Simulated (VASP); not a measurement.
# V2W (P1) in VASP: single point with PBE

Aim: the single point of V2W with PBE.

Program: VASP 6.6.1. These are calculated values, not measurements. Logs are shortened: lines on timing, memory, paths and dates and some standing lists are left out, and cuts for length are marked.

### 1 The cell of the first run

The typed cell holds 3 atoms: a = 4.400 Å, b = 4.594 Å, c = 4.431 Å, α = 57.07°, β = 62.40°, γ = 57.80°.

### 2 Single point, PBE, collinear spin, antiferromagnetic start

The input, INCAR:

```
  ALGO = Normal
  EDIFF = 1E-6
  ENCUT = 500
  GGA = PE
  GGA_COMPAT = F
  ISIF = 2
  ISMEAR = -1
  ISPIN = 2
  LASPH = T
  LCHARG = F
  LMAXMIX = 4
  LORBIT = 11
  LREAL = F
  LWAVE = F
  MAGMOM = 0 3 -3
  NBANDS = 31
  NELM = 200
  PREC = Accurate
  SIGMA = 0.15
```

The input, KPOINTS:

```
Automatic mesh
0
Gamma
  2 2 2
  0.5 0.5 0.5
```

The input, POSCAR:

```
V2W
1.0
   -2.1560807278      1.5138641192     -3.5246135974
   -0.8711121079     -2.6404296214     -3.6575185620
   -4.0033964704     -1.7005609773     -0.8444096794
W V
1 2
Direct
    0.5338330000      0.0331060000      0.9323630000
    0.7382440000      0.2753650000      1.1892090000
    1.2258010000      0.8089270000      1.6300950000
```

Potentials or basis: VASP PAW PBE potentials, release 64 (W_sv, V_sv).

Command:

```sh
> cat potpaw_PBE.64/W_sv/POTCAR potpaw_PBE.64/V_sv/POTCAR > POTCAR
> mpirun -np 1 vasp_std > vasp.out
```

OUTCAR:

```text
EDIFF = 1E-6
   ENCUT = 500
   GGA = PE
   ISIF = 2
   ISMEAR = -1
   ISPIN = 2
   LASPH = T
   LORBIT = 11
   LREAL = F
   NELM = 200
   PREC = Accurate

 ion  position               nearest neighbor table
   1  0.534  0.033  0.932-   3 2.55   3 2.57   2 2.60   2 2.69   2 2.74   3 2.77   2 2.88   3 3.06

   2  0.738  0.275  0.189-   1 2.60   1 2.69   3 2.73   1 2.74   1 2.88
   3  0.226  0.809  0.630-   1 2.55   1 2.57   2 2.73   1 2.77   1 3.06

  LATTYP: Found a triclinic cell.
 ALAT       =     4.4003829023
 B/A-ratio  =     1.3346898534
 C/A-ratio  =     1.0396318862
 COS(alpha) =     0.0009318704
 COS(beta)  =     0.5131408664
 COS(gamma) =     0.6819561902

  Lattice vectors:

 A1 = (  -2.1560807278,   1.5138641192,  -3.5246135974)
 A2 = (  -5.2883650903,   2.4537327633,  -0.7115047148)
 A3 = (   1.8473157426,   3.2144250965,  -2.6802039180)

Analysis of symmetry for initial positions (statically):
=====================================================================
 Subroutine PRICEL returns:
 Original cell was already a primitive cell.

 Routine SETGRP: Setting up the symmetry group for a
 triclinic supercell.

 Subroutine GETGRP returns: Found  1 space group operations
 (whereof  1 operations were pure point group operations)
 out of a pool of  2 trial point group operations.

The static configuration has the point symmetry C_1 .

Analysis of symmetry for dynamics (positions and initial velocities):
=====================================================================
 Subroutine PRICEL returns:
 Original cell was already a primitive cell.

 Routine SETGRP: Setting up the symmetry group for a
 triclinic supercell.

 Subroutine GETGRP returns: Found  1 space group operations
 (whereof  1 operations were pure point group operations)
 out of a pool of  2 trial point group operations.

The dynamic configuration has the point symmetry C_1 .

Analysis of structural, dynamic, and magnetic symmetry:
=====================================================================
 Subroutine PRICEL returns:
 Original cell was already a primitive cell.

 Routine SETGRP: Setting up the symmetry group for a
 triclinic supercell.

 Subroutine GETGRP returns: Found  1 space group operations
 (whereof  1 operations were pure point group operations)
 out of a pool of  2 trial point group operations.

The overall configuration has the point symmetry C_1 .

 Subroutine INISYM returns: Found  1 space group operations
 (whereof  1 operations are pure point group operations),
 and found     1 'primitive' translations

----------------------------------------------------------------------------------------

                                     Primitive cell

  volume of cell :      61.6927

  direct lattice vectors                    reciprocal lattice vectors
    -2.156080728  1.513864119 -3.524613597    -0.064679068  0.225422328 -0.147331876
    -0.871112108 -2.640429621 -3.657518562     0.117876782 -0.199209986 -0.157670818
    -4.003396470 -1.700560977 -0.844409679    -0.240603350 -0.078057347  0.113655587

  length of vectors
     4.400382902  4.594360339  4.430814670     0.276957198  0.280070779  0.277309419

  position of ions in fractional coordinates (direct lattice)
     0.533833000  0.033106000  0.932363000
     0.738244000  0.275365000  0.189209000
     0.225801000  0.808927000  0.630095000

  ion indices of the primitive-cell ions
   primitive index   ion index
                 1           1
                 2           2
                 3           3

----------------------------------------------------------------------------------------

 KPOINTS: Automatic mesh

Automatic generation of k-mesh.
 Grid dimensions read from file:
 generate k-points for:    2    2    2

 Generating k-lattice:

  Cartesian coordinates                     Fractional coordinates (reciprocal lattice)
    -0.032339534  0.112711164 -0.073665938     0.500000000 -0.000000000 -0.000000000
     0.058938391 -0.099604993 -0.078835409     0.000000000  0.500000000  0.000000000
    -0.120301675 -0.039028673  0.056827794     0.000000000  0.000000000  0.500000000

  Length of vectors
     0.138478599  0.140035390  0.138654709

  Shift w.r.t. Gamma in fractional coordinates (k-lattice)
     0.500000000  0.500000000  0.500000000

 Subroutine IBZKPT returns following result:
 ===========================================

 Found      4 irreducible k-points:

 Following reciprocal coordinates:
            Coordinates               Weight
  0.250000  0.250000  0.250000      2.000000
 -0.250000  0.250000  0.250000      2.000000
  0.250000 -0.250000  0.250000      2.000000
 -0.250000 -0.250000  0.250000      2.000000
   k-points           NKPTS =      4   k-points in BZ     NKDIM =      4   number of bands    NBANDS=     31
   number of dos      NEDOS =    301   number of ions     NIONS =      3
   total plane-waves  NPLWV =  36864
   dimension x,y,z NGX =    32 NGY =   36 NGZ =   32
   dimension x,y,z NGXF=    64 NGYF=   72 NGZF=   64
   ions per type =               1   2
   NGX,Y,Z   is equivalent  to a cutoff of  12.09, 13.03, 12.01 a.u.
   NGXF,Y,Z  is equivalent  to a cutoff of  24.18, 26.05, 24.01 a.u.
 SYSTEM =  unknown system
   PREC   = accura    normal or accurate (medium, high low for compatibility)
   ISTART =      0    job   : 0-new  1-cont  2-samecut
   ICHARG =      2    charge: 1-file 2-atom 10-const
   ISPIN  =      2    spin polarized calculation?
   LNONCOLLINEAR =      F non collinear calculations
   LSORBIT =      F    spin-orbit coupling
   LASPH  =      T    aspherical Exc in radial PAW
   ENCUT  =  500.0 eV  36.75 Ry    6.06 a.u.   8.02  8.38  8.08*2*pi/ulx,y,z
   NELM   =    200;   NELMIN=  2; NELMDL= -5     # of ELM steps
   EDIFF  = 0.1E-05   stopping-criterion for ELM
   LREAL  =      F    real-space projection
   EDIFFG = 0.1E-04   stopping-criterion for IOM
   NSW    =      0    number of steps for IOM
   IBRION =     -1    ionic relax: 0-MD 1-quasi-New 2-CG
   NFREE  =      0    steps in history (QN), initial steepest desc. (CG)
   ISIF   =      2    stress and relaxation
   ISYM   =      2    0-nonsym 1-usesym 2-fastsym
   POTIM  = 0.5000    time-step for ionic-motion
   TEBEG  =    0.0;   TEEND  =   0.0 temperature during run
   PSTRESS=    0.0 pullay stress
   NELECT =      40.0000    total number of electrons
   NUPDOWN=      -1.0000    fix difference up-down
   EMIN   =  10.00;   EMAX   =-10.00  energy-range for DOS
   EFERMI =   0.00;   METHOD = LEGACY
   ISMEAR =    -1;   SIGMA  =   0.15  broadening in eV -4-tet -1-fermi 0-gaus
   EFERMI_NEDOS =   21; number of points for ismear=-14 and -15
   IALGO  =     38    algorithm
   IMIX   =      4    mixing-type and parameters
     AMIX     =   0.40;   BMIX     =  1.00
     AMIX_MAG =   1.60;   BMIX_MAG =  1.00
  volume/ion in A,a.u.               =      20.56       138.77
  Fermi-wavevector in a.u.,A,eV,Ry     =   1.416936  2.677620 27.316509  2.007707
  Thomas-Fermi vector in A             =   2.538218
   LORBIT       =     11    0 simple, 1 ext, 2 COOP (PROOUT), +10 PAW based schemes
   GGA     = PE    functional components
   LHFCALC =     F    Hartree Fock is set to
   AEXX    =    0.0000 exact exchange contribution
   IVDW    =     0    specifies the selected vdW correction
   LEPSILON=     F    determine dielectric tensor
   LRPA    =     F    only Hartree local field effects (RPA)
 spin polarized calculation
  energy-cutoff  :      500.00
  volume of cell :       61.69
 maximum number of plane-waves:      1582
   NGX = 15   NGY = 17   NGZ = 17

 number of electron      40.0000004 magnetization      -0.0485966

 number of electron      40.0000004 magnetization       0.1239871

 Free energy of the ion-electron system (eV)
  ---------------------------------------------------
  ext. energy  EPLUGINS =         0.00000000
  ---------------------------------------------------
  free energy    TOTEN  =       -27.41504077 eV

  energy without entropy =      -27.05821888  energy(sigma->0) =      -27.23662983

 E-fermi :   6.0088     XC(G=0): -11.0075

 val. band max:        5.9770022873   @ k =   0.2500  -0.2500   0.2500
 cond. band min:       6.0112257967   @ k =  -0.2500  -0.2500   0.2500
 fundamental gap:      0.0342235094
 Fermi energy:         6.0088331305

 spin component 1

 k-point     1 :       0.2500    0.2500    0.2500
  band No.  band energies     occupation
      1     -67.2328      1.00000
      2     -58.7037      1.00000
      3     -57.4882      1.00000
      4     -32.6024      1.00000
      5     -32.5612      1.00000
      6     -32.5319      1.00000
[... 23 lines left out ...]
     30      13.6740      0.00000
     31      13.7508      0.00000
[... 70 lines left out ...]
  band No.  band energies     occupation
      1     -67.2324      1.00000
      2     -58.7039      1.00000
      3     -57.4891      1.00000
      4     -32.6072      1.00000
      5     -32.5732      1.00000
      6     -32.5346      1.00000
[... 23 lines left out ...]
     30      10.6989      0.00000
     31      11.1976      0.00000
 Fermi energy:         6.0088331305

 spin component 2

 k-point     1 :       0.2500    0.2500    0.2500
  band No.  band energies     occupation
      1     -67.2458      1.00000
      2     -58.5371      1.00000
      3     -57.4872      1.00000
      4     -32.4780      1.00000
      5     -32.4606      1.00000
      6     -32.3792      1.00000
[... 23 lines left out ...]
     30      13.7352      0.00000
     31      13.7723      0.00000
[... 71 lines left out ...]
      1     -67.2454      1.00000
      2     -58.5379      1.00000
      3     -57.4874      1.00000
      4     -32.4930      1.00000
      5     -32.4117      1.00000
      6     -32.3792      1.00000
[... 23 lines left out ...]
     30      10.6648      0.00000
     31      11.2773      0.00000

------------------------ aborting loop because EDIFF is reached ----------------------------------------

  FORCE on cell =-STRESS in cart. coord.  units (eV):
  Direction    XX          YY          ZZ          XY          YZ          ZX
  --------------------------------------------------------------------------------------
  -------------------------------------------------------------------------------------
  Total       -4.0975025     -5.3207900     -6.5726174     -1.2392424     -0.1664937     -0.6844855
  in kB     -106.4132580   -138.1823684   -170.6926680    -32.1834620     -4.3238874    -17.7762748
  external PRESSURE =    -138.4294315 kB  Pullay stress =       0.0000000 kB

 VOLUME and BASIS-vectors are now :
 -----------------------------------------------------------------------------
  energy-cutoff  :      500.00
  volume of cell :       61.69
      direct lattice vectors                 reciprocal lattice vectors
    -2.156080728  1.513864119 -3.524613597    -0.064679068  0.225422328 -0.147331876
    -0.871112108 -2.640429621 -3.657518562     0.117876782 -0.199209986 -0.157670818
    -4.003396470 -1.700560977 -0.844409679    -0.240603350 -0.078057347  0.113655587

 POSITION                                       TOTAL-FORCE (eV/Angst)
 -----------------------------------------------------------------------------------
     -4.91244     -0.86480     -2.78994         1.419370     -0.642142      0.531509
     -2.58907      0.06876     -3.76895         0.053557     -0.452687     -0.641879
     -3.71403     -2.86560     -4.28659        -1.472927      1.094828      0.110370
 -----------------------------------------------------------------------------------
    total drift:                               -0.000350      0.000242      0.000120

  FREE ENERGIE OF THE ION-ELECTRON SYSTEM (eV)
  ---------------------------------------------------
  free  energy   TOTEN  =       -27.4150407680 eV

  energy  without entropy=      -27.0582188846  energy(sigma->0) =      -27.23662983

 total charge

# of ion       s       p       d       tot
------------------------------------------
    1        2.466   6.156   3.422  12.043
    2        2.303   6.143   2.934  11.381
    3        2.304   6.129   2.989  11.422
--------------------------------------------------
tot          7.073  18.427   9.345  34.845

 magnetization (x)

# of ion       s       p       d       tot
------------------------------------------
    1       -0.003  -0.005  -0.027  -0.035
    2        0.024   0.017   1.215   1.256
    3       -0.028  -0.019  -1.053  -1.100
--------------------------------------------------
tot         -0.008  -0.006   0.135   0.121
```

Wall time 27 s (1 thread of Intel Xeon (Emerald Rapids), shared host); peak memory 0.21 GiB.

What came out:

```yaml
Free_energy: -27.4150 eV
Pressure: -13.8 GPa
Largest_force: 1.839 eV/Å
Net_moment: 0.12 μB per cell
Site_moments: W -0.04; V +1.26, -1.10 μB
Valence_electrons_inside_the_program's_atomic_spheres: W 12.04; V 11.38, 11.42
```

Forces on the atoms (eV/Å):
```
W    1.419 -0.642  0.532
V    0.054 -0.453 -0.642
V   -1.473  1.095  0.110
```

Caveat: the k points lie up to 0.88 Å⁻¹ apart, too coarse for converged energies, forces and pressures; spin-orbit coupling is left out, which moves the levels of the heavy elements; forces of over 1 eV/Å act on the atoms, so gaps and moduli don't describe the material at rest.
